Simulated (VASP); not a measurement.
# Si3N4 in VASP: a series of runs

Si3N4 is run at these levels: PBE; tasks: relaxation of the atoms.

Everything below comes from runs of VASP 6.6.1. Logs are shortened: lines on timing, memory, paths and dates and some standing lists are left out, and cuts for length are marked.

**1. The cell of the first run**

The typed cell holds 14 atoms: a = 7.595 Å, b = 7.595 Å, c = 2.960 Å, α = 90.00°, β = 90.00°, γ = 120.00°.

**2. Relaxation of the atoms, PBE (z stretched by +2 %)**

File INCAR:

```
SYSTEM = Si3N4
PREC = Accurate
ENCUT = 520
EDIFF = 1E-6
ISMEAR = -1
SIGMA = 0.02
LREAL = .False.
LASPH = .True.
NELM = 60
ALGO = Normal
ISIF = 2
LWAVE = .False.
LCHARG = .False.
GGA = PE
IBRION = 2
NSW = 80
EDIFFG = -0.02
KPAR = 4
```

File KPOINTS:

```
regular mesh
0
Gamma
  4 4 10
  0 0 0
```

File POSCAR:

```
Si3N4
1.0
    7.5950000000      0.0000000000      0.0000000000
   -3.7975000000      6.5774629417      0.0000000000
    0.0000000000      0.0000000000      2.9603460000
Si N
6 8
Direct
    0.7673199111      0.1735618873      0.3256358183
    0.5937580238      0.7673199111      0.8256358183
    0.8264381127      0.5937580238      0.3256358183
    0.2326800889      0.8264381127      0.8256358183
    0.4062419762      0.2326800889      0.3256358183
    0.1735618873      0.4062419762      0.8256358183
    0.0293608826      0.3297475828      0.3256531520
    0.6996132998      0.0293608826      0.8256531520
    0.6702524172      0.6996132998      0.3256531520
    0.9706391174      0.6702524172      0.8256531520
    0.3003867002      0.9706391174      0.3256531520
    0.3297475828      0.3003867002      0.8256531520
    0.3333333333      0.6666666667     -0.1744669108
    0.6666666667      0.3333333333      0.3255330892
```

Potentials or basis: VASP PAW PBE potentials, release 64 (Si, N).

On the command line:

```console
cat potpaw_PBE.64/Si/POTCAR potpaw_PBE.64/N/POTCAR > POTCAR
mpirun -np 4 vasp_std > vasp.out
```

OUTCAR:

```text
SYSTEM = Si3N4
   PREC = Accurate
   ENCUT = 520
   EDIFF = 1E-6
   ISMEAR = -1
   LREAL = .False.
   LASPH = .True.
   NELM = 60
   ISIF = 2
   GGA = PE
   IBRION = 2
   NSW = 80
   EDIFFG = -0.02

 ion  position               nearest neighbor table
   1  0.767  0.174  0.326-  14 1.73   7 1.73   8 1.76   8 1.76   3 2.99   5 2.99   2 3.06   2 3.06
                             6 3.06   6 3.06
   2  0.594  0.767  0.826-  13 1.73   8 1.73   9 1.76   9 1.76   6 2.99   4 2.99   1 3.06   1 3.06
                             3 3.06   3 3.06
   3  0.826  0.594  0.326-  14 1.73   9 1.73  10 1.76  10 1.76   1 2.99   5 2.99   4 3.06   4 3.06
                             2 3.06   2 3.06
   4  0.233  0.826  0.826-  13 1.73  10 1.73  11 1.76  11 1.76   6 2.99   2 2.99   5 3.06   5 3.06
                             3 3.06   3 3.06
   5  0.406  0.233  0.326-  14 1.73  11 1.73  12 1.76  12 1.76   3 2.99   1 2.99   4 3.06   4 3.06
                             6 3.06   6 3.06
   6  0.174  0.406  0.826-  13 1.73  12 1.73   7 1.76   7 1.76   4 2.99   2 2.99   1 3.06   1 3.06
                             5 3.06   5 3.06
   7  0.029  0.330  0.326-   1 1.73   6 1.76   6 1.76
   8  0.700  0.029  0.826-   2 1.73   1 1.76   1 1.76
   9  0.670  0.700  0.326-   3 1.73   2 1.76   2 1.76
  10  0.971  0.670  0.826-   4 1.73   3 1.76   3 1.76
  11  0.300  0.971  0.326-   5 1.73   4 1.76   4 1.76
  12  0.330  0.300  0.826-   6 1.73   5 1.76   5 1.76
  13  0.333  0.667  0.826-   4 1.73   6 1.73   2 1.73
  14  0.667  0.333  0.326-   1 1.73   3 1.73   5 1.73

  LATTYP: Found a hexagonal cell.
 ALAT       =     7.5950000000
 C/A-ratio  =     0.3897756419

  Lattice vectors:

 A1 = (   7.5950000000,   0.0000000000,   0.0000000000)
 A2 = (  -3.7975000000,   6.5774629417,   0.0000000000)
 A3 = (   0.0000000000,   0.0000000000,   2.9603460000)

Analysis of symmetry for initial positions (statically):
=====================================================================
 Subroutine PRICEL returns:
 Original cell was already a primitive cell.

 Routine SETGRP: Setting up the symmetry group for a
 hexagonal supercell.

 Subroutine GETGRP returns: Found  6 space group operations
 (whereof  3 operations were pure point group operations)
 out of a pool of 24 trial point group operations.

The static configuration has the point symmetry C_3 .
 The point group associated with its full space group is C_6 .

Analysis of symmetry for dynamics (positions and initial velocities):
=====================================================================
 Subroutine PRICEL returns:
 Original cell was already a primitive cell.

 Routine SETGRP: Setting up the symmetry group for a
 hexagonal supercell.

 Subroutine GETGRP returns: Found  6 space group operations
 (whereof  3 operations were pure point group operations)
 out of a pool of 24 trial point group operations.

The dynamic configuration has the point symmetry C_3 .
 The point group associated with its full space group is C_6 .

 Subroutine INISYM returns: Found  6 space group operations
 (whereof  3 operations are pure point group operations),
 and found     1 'primitive' translations

----------------------------------------------------------------------------------------

                                     Primitive cell

  volume of cell :     147.8865

  direct lattice vectors                    reciprocal lattice vectors
     7.595000000  0.000000000  0.000000000     0.131665569  0.076017152  0.000000000
    -3.797500000  6.577462942  0.000000000     0.000000000  0.152034304  0.000000000
     0.000000000  0.000000000  2.960346000     0.000000000  0.000000000  0.337798352

  length of vectors
     7.595000000  7.595000000  2.960346000     0.152034304  0.152034304  0.337798352

  position of ions in fractional coordinates (direct lattice)
     0.767319911  0.173561887  0.325635818
     0.593758024  0.767319911  0.825635818
     0.826438113  0.593758024  0.325635818
     0.232680089  0.826438113  0.825635818
     0.406241976  0.232680089  0.325635818
     0.173561887  0.406241976  0.825635818
     0.029360883  0.329747583  0.325653152
     0.699613300  0.029360883  0.825653152
     0.670252417  0.699613300  0.325653152
     0.970639117  0.670252417  0.825653152
     0.300386700  0.970639117  0.325653152
     0.329747583  0.300386700  0.825653152
     0.333333333  0.666666667  0.825533089
     0.666666667  0.333333333  0.325533089

  ion indices of the primitive-cell ions
   primitive index   ion index
                 1           1
                 2           2
                 3           3
                 4           4
                 5           5
                 6           6
                 7           7
                 8           8
                 9           9
                10          10
                11          11
                12          12
                13          13
                14          14

----------------------------------------------------------------------------------------

 KPOINTS: regular mesh

Automatic generation of k-mesh.
 Grid dimensions read from file:
 generate k-points for:    4    4   10

 Generating k-lattice:

  Cartesian coordinates                     Fractional coordinates (reciprocal lattice)
     0.032916392  0.019004288  0.000000000     0.250000000  0.000000000  0.000000000
     0.000000000  0.038008576  0.000000000     0.000000000  0.250000000  0.000000000
     0.000000000  0.000000000  0.033779835     0.000000000  0.000000000  0.100000000

  Length of vectors
     0.038008576  0.038008576  0.033779835

  Shift w.r.t. Gamma in fractional coordinates (k-lattice)
     0.000000000  0.000000000  0.000000000

 Subroutine IBZKPT returns following result:
 ===========================================

 Found     24 irreducible k-points:

 Following reciprocal coordinates:
            Coordinates               Weight
  0.000000  0.000000  0.000000      1.000000
  0.250000 -0.000000  0.000000      6.000000
  0.500000 -0.000000  0.000000      3.000000
  0.250000  0.250000  0.000000      6.000000
  0.000000  0.000000  0.100000      2.000000
  0.250000 -0.000000  0.100000     12.000000
[... 16 lines left out ...]
  0.500000 -0.000000  0.500000      3.000000
  0.250000  0.250000  0.500000      6.000000
   k-points           NKPTS =     24   k-points in BZ     NKDIM =     24   number of bands    NBANDS=     40
   number of dos      NEDOS =    301   number of ions     NIONS =     14
   total plane-waves  NPLWV =  75264
   dimension x,y,z NGX =    56 NGY =   56 NGZ =   24
   dimension x,y,z NGXF=   112 NGYF=  112 NGZF=   48
   ions per type =               6   8
   NGX,Y,Z   is equivalent  to a cutoff of  12.26, 12.26, 13.48 a.u.
   NGXF,Y,Z  is equivalent  to a cutoff of  24.52, 24.52, 26.96 a.u.
 SYSTEM =  Si3N4
   PREC   = accura    normal or accurate (medium, high low for compatibility)
   ISTART =      0    job   : 0-new  1-cont  2-samecut
   ICHARG =      2    charge: 1-file 2-atom 10-const
   ISPIN  =      1    spin polarized calculation?
   LNONCOLLINEAR =      F non collinear calculations
   LSORBIT =      F    spin-orbit coupling
   LASPH  =      T    aspherical Exc in radial PAW
   ENCUT  =  520.0 eV  38.22 Ry    6.18 a.u.  14.12 14.12  5.50*2*pi/ulx,y,z
   NELM   =     60;   NELMIN=  2; NELMDL= -5     # of ELM steps
   EDIFF  = 0.1E-05   stopping-criterion for ELM
   LREAL  =      F    real-space projection
   EDIFFG = -.2E-01   stopping-criterion for IOM
   NSW    =     80    number of steps for IOM
   IBRION =      2    ionic relax: 0-MD 1-quasi-New 2-CG
   NFREE  =      1    steps in history (QN), initial steepest desc. (CG)
   ISIF   =      2    stress and relaxation
   ISYM   =      2    0-nonsym 1-usesym 2-fastsym
   POTIM  = 0.5000    time-step for ionic-motion
   TEBEG  =    0.0;   TEEND  =   0.0 temperature during run
   PSTRESS=    0.0 pullay stress
   NELECT =      64.0000    total number of electrons
   NUPDOWN=      -1.0000    fix difference up-down
   EMIN   =  10.00;   EMAX   =-10.00  energy-range for DOS
   EFERMI =   0.00;   METHOD = LEGACY
   ISMEAR =    -1;   SIGMA  =   0.02  broadening in eV -4-tet -1-fermi 0-gaus
   EFERMI_NEDOS =   21; number of points for ismear=-14 and -15
   IALGO  =     38    algorithm
   IMIX   =      4    mixing-type and parameters
     AMIX     =   0.40;   BMIX     =  1.00
     AMIX_MAG =   1.60;   BMIX_MAG =  1.00
  volume/ion in A,a.u.               =      10.56        71.28
  Fermi-wavevector in a.u.,A,eV,Ry     =   1.238298  2.340044 20.862937  1.533383
  Thomas-Fermi vector in A             =   2.372829
   LORBIT       =      0    0 simple, 1 ext, 2 COOP (PROOUT), +10 PAW based schemes
   GGA     = PE    functional components
   LHFCALC =     F    Hartree Fock is set to
   AEXX    =    0.0000 exact exchange contribution
   IVDW    =     0    specifies the selected vdW correction
   LEPSILON=     F    determine dielectric tensor
   LRPA    =     F    only Hartree local field effects (RPA)
 conjugate gradient relaxation of ions
 non-spin polarized calculation
  energy-cutoff  :      520.00
  volume of cell :      147.89
 maximum number of plane-waves:      4012
   NGX = 29   NGY = 29   NGZ = 11

--------------------------------------- Ionic step        1  -------------------------------------------

 number of electron      63.9999998 magnetization

 Free energy of the ion-electron system (eV)
  ---------------------------------------------------
  ext. energy  EPLUGINS =         0.00000000
  ---------------------------------------------------
  free energy    TOTEN  =      -114.47463289 eV

  energy without entropy =     -114.47463289  energy(sigma->0) =     -114.47463289

------------------------ aborting loop because EDIFF is reached ----------------------------------------

  FORCE on cell =-STRESS in cart. coord.  units (eV):
  Direction    XX          YY          ZZ          XY          YZ          ZX
  --------------------------------------------------------------------------------------
  -------------------------------------------------------------------------------------
  Total        4.0239371      4.0239371     -5.3916848     -0.0000000      0.0000000      0.0000000
  in kB       43.5946403     43.5946403    -58.4125834     -0.0000003      0.0000000      0.0000000
  external PRESSURE =       9.5922324 kB  Pullay stress =       0.0000000 kB
[... 369 lines left out ...]
  energy  without entropy=     -114.4893321356  energy(sigma->0) =     -114.48933214

--------------------------------------- Ionic step        9  -------------------------------------------

 number of electron      63.9999996 magnetization

 Free energy of the ion-electron system (eV)
  ---------------------------------------------------
  ext. energy  EPLUGINS =         0.00000000
  ---------------------------------------------------
  free energy    TOTEN  =      -114.48961852 eV

  energy without entropy =     -114.48961852  energy(sigma->0) =     -114.48961852

 E-fermi :   7.0809     XC(G=0): -10.7436

 val. band max:        6.6332101226   @ k =   0.0000   0.0000   0.2000
 cond. band min:      10.5703828851   @ k =   0.0000   0.0000   0.0000
 fundamental gap:      3.9371727625
 Fermi energy:         7.0808834596

 k-point     1 :       0.0000    0.0000    0.0000
  band No.  band energies     occupation
      1     -11.4860      2.00000
      2     -10.0264      2.00000
      3     -10.0264      2.00000
      4      -9.4068      2.00000
      5      -9.2406      2.00000
      6      -9.2406      2.00000
[... 1062 lines left out ...]
  FREE ENERGIE OF THE ION-ELECTRON SYSTEM (eV)
  ---------------------------------------------------
  free  energy   TOTEN  =      -114.4896185179 eV

  energy  without entropy=     -114.4896185179  energy(sigma->0) =     -114.48961852

 reached required accuracy - stopping structural energy minimisation
```

Run time: 3 min. Hardware: 4 MPI ranks of AMD EPYC 7R43 (Zen 3), shared host; peak memory 0.29 GiB.

Results:

- Free energy: -114.4896 eV
- Energy gained by relaxing: 1.1 meV/atom
- Ionic steps: 9
- Pressure after relaxing: 1.1 GPa
- Largest force after relaxing: 0.010 eV/Å
- Band gap on the k mesh: 3.94 eV (least direct gap 4.26 eV)

Forces on the atoms (eV/Å):
```
Si  -0.010 -0.001  0.000
Si  -0.004 -0.009  0.000
Si   0.005 -0.008  0.000
Si   0.010  0.001  0.000
Si   0.004  0.009  0.000
Si  -0.005  0.008  0.000
N    0.005  0.006  0.000
N   -0.003  0.007  0.000
N   -0.007  0.001  0.000
N   -0.005 -0.006  0.000
N    0.003 -0.007  0.000
N    0.007 -0.001  0.000
N    0.000  0.000 -0.001
N    0.000  0.000 -0.001
```

Step by step:
```tsv
step	energy change (eV)	largest force (eV/Å)	pressure (GPa)
1	0.0000	0.3300	0.96
2	0.0194	0.5943	0.82
3	-0.0117	0.0721	0.87
4	-0.0130	0.0381	0.89
5	-0.0138	0.0519	0.93
6	-0.0142	0.0457	0.97
7	-0.0142	0.0326	0.96
8	-0.0147	0.0223	1.00
9	-0.0150	0.0098	1.06
```

Final structure:
```
Si N
1.0
     7.59500    0.00000    0.00000
    -3.79750    6.57746    0.00000
     0.00000    0.00000    2.96035
Si N
6 8
Direct
  0.76873 0.17397 0.32562
  0.59476 0.76873 0.82562
  0.82603 0.59476 0.32562
  0.23127 0.82603 0.82562
  0.40524 0.23127 0.32562
  0.17397 0.40524 0.82562
  0.03167 0.32977 0.32562
  0.70190 0.03167 0.82562
  0.67023 0.70190 0.32562
  0.96833 0.67023 0.82562
  0.29810 0.96833 0.32562
  0.32977 0.29810 0.82562
  0.33333 0.66667 0.82567
  0.66667 0.33333 0.32567
```

Caveat: the cell differs from its parent crystal (z stretched by +2 %).

(Part 1 of 3 ends here.)
